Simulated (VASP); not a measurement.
# Ti (P6_3/mmc) in VASP: relaxation of cell and atoms with PBEsol

Aim: the relaxation of cell and atoms of Ti with PBEsol.

Program: VASP 6.6.1. These are calculated values, not measurements. Logs are shortened: lines on timing, memory, paths and dates and some standing lists are left out, and cuts for length are marked.

### 1 The cell of the first run

Symmetry: P6_3/mmc, No. 194, hexagonal system. The conventional cell has a = 2.950 Å, b = 2.950 Å, c = 4.680 Å, α = 90.00°, β = 90.00°, γ = 120.00°. Within 3.8 Å of Ti (site symmetry -6m2) lie 12 Ti at 2.89 to 2.95 Å.

### 2 Relaxation of cell and atoms, PBEsol

Input file INCAR:

```
  PREC = Accurate
  ENCUT = 500
  EDIFF = 1E-7
  ISMEAR = -1
  SIGMA = 0.02
  LREAL = F
  LASPH = T
  NELM = 120
  ALGO = Normal
  ISIF = 3
  LWAVE = F
  LCHARG = F
  GGA = PS
  IBRION = 2
  NSW = 80
  EDIFFG = -0.02
  GGA_COMPAT = F
  NELMIN = 4
```

Input file KPOINTS:

```
regular mesh
0
Gamma
  9 9 5
```

Input file POSCAR:

```
Ti
1.0
    2.9500000000      0.0000000000      0.0000000000
   -1.4750000000      2.5547749400      0.0000000000
    0.0000000000      0.0000000000      4.6800000000
Ti
2
Direct
    0.3333333333      0.6666666667      0.2500000000
    0.6666666667      0.3333333333      0.7500000000
```

Potentials or basis: VASP PAW PBE potentials, release 64 (Ti_sv).

On the command line:

```
$ cat potpaw_PBE.64/Ti_sv/POTCAR > POTCAR
$ mpirun -np 1 vasp_std > vasp.out
```

OUTCAR:

```text
PREC = Accurate
   ENCUT = 500
   EDIFF = 1E-7
   ISMEAR = -1
   LREAL = F
   LASPH = T
   NELM = 120
   ISIF = 3
   GGA = PS
   IBRION = 2
   NSW = 80
   EDIFFG = -0.02
   NELMIN = 4

 ion  position               nearest neighbor table
   1  0.333  0.667  0.250-   2 2.89   2 2.89   2 2.89   2 2.89   2 2.89   2 2.89
   2  0.667  0.333  0.750-   1 2.89   1 2.89   1 2.89   1 2.89   1 2.89   1 2.89

  LATTYP: Found a hexagonal cell.
 ALAT       =     2.9500000000
 C/A-ratio  =     1.5864406780

  Lattice vectors:

 A1 = (   2.9500000000,   0.0000000000,   0.0000000000)
 A2 = (  -1.4750000000,   2.5547749400,   0.0000000000)
 A3 = (   0.0000000000,   0.0000000000,   4.6800000000)

Analysis of symmetry for initial positions (statically):
=====================================================================
 Subroutine PRICEL returns:
 Original cell was already a primitive cell.

 Routine SETGRP: Setting up the symmetry group for a
 hexagonal supercell.

 Subroutine GETGRP returns: Found 24 space group operations
 (whereof 12 operations were pure point group operations)
 out of a pool of 24 trial point group operations.

The static configuration has the point symmetry D_3d.
 The point group associated with its full space group is D_6h.

Analysis of symmetry for dynamics (positions and initial velocities):
=====================================================================
 Subroutine PRICEL returns:
 Original cell was already a primitive cell.

 Routine SETGRP: Setting up the symmetry group for a
 hexagonal supercell.

 Subroutine GETGRP returns: Found 24 space group operations
 (whereof 12 operations were pure point group operations)
 out of a pool of 24 trial point group operations.

The dynamic configuration has the point symmetry D_3d.
 The point group associated with its full space group is D_6h.

 Subroutine INISYM returns: Found 24 space group operations
 (whereof 12 operations are pure point group operations),
 and found     1 'primitive' translations

----------------------------------------------------------------------------------------

                                     Primitive cell

  volume of cell :      35.2712

  direct lattice vectors                    reciprocal lattice vectors
     2.950000000  0.000000000  0.000000000     0.338983051  0.195711956  0.000000000
    -1.475000000  2.554774940  0.000000000     0.000000000  0.391423911  0.000000000
     0.000000000  0.000000000  4.680000000     0.000000000  0.000000000  0.213675214

  length of vectors
     2.950000000  2.949999999  4.680000000     0.391423911  0.391423911  0.213675214

  position of ions in fractional coordinates (direct lattice)
     0.333333333  0.666666667  0.250000000
     0.666666667  0.333333333  0.750000000

  ion indices of the primitive-cell ions
   primitive index   ion index
                 1           1
                 2           2

----------------------------------------------------------------------------------------

 KPOINTS: regular mesh

Automatic generation of k-mesh.
 Grid dimensions read from file:
 generate k-points for:    9    9    5

 Generating k-lattice:

  Cartesian coordinates                     Fractional coordinates (reciprocal lattice)
     0.037664783  0.021745773  0.000000000     0.111111111  0.000000000  0.000000000
     0.000000000  0.043491546  0.000000000     0.000000000  0.111111111  0.000000000
     0.000000000  0.000000000  0.042735043     0.000000000  0.000000000  0.200000000

  Length of vectors
     0.043491546  0.043491546  0.042735043

  Shift w.r.t. Gamma in fractional coordinates (k-lattice)
     0.000000000  0.000000000  0.000000000

 Subroutine IBZKPT returns following result:
 ===========================================

 Found     36 irreducible k-points:

 Following reciprocal coordinates:
            Coordinates               Weight
  0.000000  0.000000  0.000000      1.000000
  0.111111 -0.000000  0.000000      6.000000
  0.222222 -0.000000  0.000000      6.000000
  0.333333 -0.000000  0.000000      6.000000
  0.444444 -0.000000  0.000000      6.000000
  0.111111  0.111111  0.000000      6.000000
[... 16 lines left out ...]
  0.333333  0.222222  0.200000     24.000000
  0.333333  0.333333  0.200000      4.000000
 [... further k-points ...]
   k-points           NKPTS =     36   k-points in BZ     NKDIM =     36   number of bands    NBANDS=     16
   number of dos      NEDOS =    301   number of ions     NIONS =      2
   total plane-waves  NPLWV =  20736
   dimension x,y,z NGX =    24 NGY =   24 NGZ =   36
   dimension x,y,z NGXF=    48 NGYF=   48 NGZF=   72
   ions per type =               2
   NGX,Y,Z   is equivalent  to a cutoff of  13.53, 13.53, 12.79 a.u.
   NGXF,Y,Z  is equivalent  to a cutoff of  27.05, 27.05, 25.58 a.u.
 SYSTEM =  unknown system
   PREC   = accura    normal or accurate (medium, high low for compatibility)
   ISTART =      0    job   : 0-new  1-cont  2-samecut
   ICHARG =      2    charge: 1-file 2-atom 10-const
   ISPIN  =      1    spin polarized calculation?
   LNONCOLLINEAR =      F non collinear calculations
   LSORBIT =      F    spin-orbit coupling
   LASPH  =      T    aspherical Exc in radial PAW
   ENCUT  =  500.0 eV  36.75 Ry    6.06 a.u.   5.38  5.38  8.53*2*pi/ulx,y,z
   NELM   =    120;   NELMIN=  4; NELMDL= -5     # of ELM steps
   EDIFF  = 0.1E-06   stopping-criterion for ELM
   LREAL  =      F    real-space projection
   EDIFFG = -.2E-01   stopping-criterion for IOM
   NSW    =     80    number of steps for IOM
   IBRION =      2    ionic relax: 0-MD 1-quasi-New 2-CG
   NFREE  =      1    steps in history (QN), initial steepest desc. (CG)
   ISIF   =      3    stress and relaxation
   ISYM   =      2    0-nonsym 1-usesym 2-fastsym
   POTIM  = 0.5000    time-step for ionic-motion
   TEBEG  =    0.0;   TEEND  =   0.0 temperature during run
   PSTRESS=    0.0 pullay stress
   NELECT =      24.0000    total number of electrons
   NUPDOWN=      -1.0000    fix difference up-down
   EMIN   =  10.00;   EMAX   =-10.00  energy-range for DOS
   EFERMI =   0.00;   METHOD = LEGACY
   ISMEAR =    -1;   SIGMA  =   0.02  broadening in eV -4-tet -1-fermi 0-gaus
   EFERMI_NEDOS =   21; number of points for ismear=-14 and -15
   IALGO  =     38    algorithm
   IMIX   =      4    mixing-type and parameters
     AMIX     =   0.40;   BMIX     =  1.00
     AMIX_MAG =   1.60;   BMIX_MAG =  1.00
  volume/ion in A,a.u.               =      17.64       119.01
  Fermi-wavevector in a.u.,A,eV,Ry     =   1.439920  2.721055 28.209912  2.073370
  Thomas-Fermi vector in A             =   2.558722
   LORBIT       =      0    0 simple, 1 ext, 2 COOP (PROOUT), +10 PAW based schemes
   GGA     = PS    functional components
   LHFCALC =     F    Hartree Fock is set to
   AEXX    =    0.0000 exact exchange contribution
   IVDW    =     0    specifies the selected vdW correction
   LEPSILON=     F    determine dielectric tensor
   LRPA    =     F    only Hartree local field effects (RPA)
 conjugate gradient relaxation of ions
 non-spin polarized calculation
  energy-cutoff  :      500.00
  volume of cell :       35.27
 maximum number of plane-waves:       929
 NGX is ok and might be reduce to    24

--------------------------------------- Ionic step        1  -------------------------------------------

 number of electron      24.0000002 magnetization

 Free energy of the ion-electron system (eV)
  ---------------------------------------------------
  ext. energy  EPLUGINS =         0.00000000
  ---------------------------------------------------
  free energy    TOTEN  =       -16.64534447 eV

  energy without entropy =      -16.64223592  energy(sigma->0) =      -16.64379019

------------------------ aborting loop because EDIFF is reached ----------------------------------------

  FORCE on cell =-STRESS in cart. coord.  units (eV):
  Direction    XX          YY          ZZ          XY          YZ          ZX
  --------------------------------------------------------------------------------------
  -------------------------------------------------------------------------------------
  Total       -1.2863321     -1.2863321     -1.4816610     -0.0000000     -0.0000000      0.0000000
  in kB      -58.4309796    -58.4309795    -67.3036977     -0.0000000     -0.0000000      0.0000000
  external PRESSURE =     -61.3885523 kB  Pullay stress =       0.0000000 kB

 VOLUME and BASIS-vectors are now :
 -----------------------------------------------------------------------------
  energy-cutoff  :      500.00
  volume of cell :       35.27
      direct lattice vectors                 reciprocal lattice vectors
     2.950000000  0.000000000  0.000000000     0.338983051  0.195711956  0.000000000
    -1.475000000  2.554774940  0.000000000     0.000000000  0.391423911  0.000000000
     0.000000000  0.000000000  4.680000000     0.000000000  0.000000000  0.213675214
[... 37 lines left out ...]
 POSITION                                       TOTAL-FORCE (eV/Angst)
 -----------------------------------------------------------------------------------
     -0.00000      1.65034      1.12818         0.000000      0.000000      0.000000
      1.42923      0.82517      3.38455        -0.000000     -0.000000      0.000000
 -----------------------------------------------------------------------------------
    total drift:                                0.000000     -0.000000      0.000000

  FREE ENERGIE OF THE ION-ELECTRON SYSTEM (eV)
  ---------------------------------------------------
  free  energy   TOTEN  =       -16.6604754647 eV

  energy  without entropy=      -16.6572034309  energy(sigma->0) =      -16.65883945

--------------------------------------- Ionic step        3  -------------------------------------------

 number of electron      23.9999999 magnetization

 Free energy of the ion-electron system (eV)
  ---------------------------------------------------
  ext. energy  EPLUGINS =         0.00000000
  ---------------------------------------------------
  free energy    TOTEN  =       -16.68418491 eV

  energy without entropy =      -16.68083243  energy(sigma->0) =      -16.68250867

 E-fermi :   8.7106     XC(G=0): -11.8320

 val. band max:        8.6427702141   @ k =   0.0000   0.0000   0.4000
 cond. band min:       8.7298850991   @ k =   0.2222   0.2222   0.4000
 fundamental gap:      0.0871148850
 Fermi energy:         8.7105644836

 k-point     1 :       0.0000    0.0000    0.0000
  band No.  band energies     occupation
      1     -47.9139      2.00000
      2     -47.7485      2.00000
      3     -24.6621      2.00000
      4     -23.9153      2.00000
      5     -23.9153      2.00000
      6     -23.8407      2.00000
[... 8 lines left out ...]
     15       9.9766      0.00000
     16       9.9766      0.00000
[... 419 lines left out ...]
 k-point    24 :       0.3333    0.3333    0.2000
  band No.  band energies     occupation
      1     -47.7347      2.00000
      2     -47.7347      2.00000
      3     -24.3457      2.00000
      4     -24.3457      2.00000
      5     -24.3355      2.00000
      6     -24.1189      2.00000
[... 8 lines left out ...]
     15      10.1830      0.00000
     16      11.5604      0.00000

 [... further k-points ...]
[... 5 lines left out ...]
  --------------------------------------------------------------------------------------
  -------------------------------------------------------------------------------------
  Total       -0.0103072     -0.0103072     -0.0043841      0.0000000      0.0000000     -0.0000000
  in kB       -0.4952438     -0.4952438     -0.2106475      0.0000000      0.0000000     -0.0000000
  external PRESSURE =      -0.4003784 kB  Pullay stress =       0.0000000 kB

 VOLUME and BASIS-vectors are now :
 -----------------------------------------------------------------------------
  energy-cutoff  :      500.00
  volume of cell :       33.35
      direct lattice vectors                 reciprocal lattice vectors
     2.897931975  0.000000000  0.000000000     0.345073662  0.199228372  0.000000000
    -1.448965988  2.509682708 -0.000000000    -0.000000000  0.398456744  0.000000000
     0.000000000 -0.000000000  4.584853965    -0.000000000  0.000000000  0.218109455

 POSITION                                       TOTAL-FORCE (eV/Angst)
 -----------------------------------------------------------------------------------
     -0.00000      1.67312      1.14621         0.000000     -0.000000      0.000000
      1.44897      0.83656      3.43864        -0.000000      0.000000      0.000000
 -----------------------------------------------------------------------------------
    total drift:                                0.000000     -0.000000      0.000000

  FREE ENERGIE OF THE ION-ELECTRON SYSTEM (eV)
  ---------------------------------------------------
  free  energy   TOTEN  =       -16.6841849091 eV

  energy  without entropy=      -16.6808324272  energy(sigma->0) =      -16.68250867

 reached required accuracy - stopping structural energy minimisation
```

It took 84 s on 1 thread of Intel Xeon 8481C, shared host; peak memory 0.16 GiB.

Results:

```yaml
Free_energy: -16.6842 eV
Relaxed_volume: 16.67 Å³/atom
Relaxed_cell: a = 2.898 Å, b = 2.898 Å, c = 4.585 Å, α = 90.00°, β = 90.00°, γ = 120.00°
Space_group_after_relaxing_to_0.1_Å: P6_3/mmc (No. 194)
Energy_gained_by_relaxing: 19.4 meV/atom
Ionic_steps: 3
Pressure_after_relaxing: 0.0 GPa
Band_gap_on_the_k_mesh: zero (bands 12 and 13 overlap by 1.08 eV)
```

The path:
```tsv
step	energy change (eV)	largest force (eV/Å)	pressure (GPa)	volume (Å³)
1	0.0000	0.0000	-6.14	35.27
2	-0.0151	0.0000	5.56	31.93
3	-0.0388	0.0000	-0.04	33.35
```

Final structure:
```yaml
crystal:
  lattice:
    - [2.89793, 0.00000, 0.00000]
    - [-1.44897, 2.50968, 0.00000]
    - [0.00000, 0.00000, 4.58485]
  atoms:
    - { symbol: Ti, position: [0.33333, 0.66667, 0.25000] }
    - { symbol: Ti, position: [0.66667, 0.33333, 0.75000] }
```

Caveat: the PAW data sets were made with another functional, which shifts forces and pressure a little.

The gap in the log of VASP goes by the Fermi energy; the results here count the filled bands.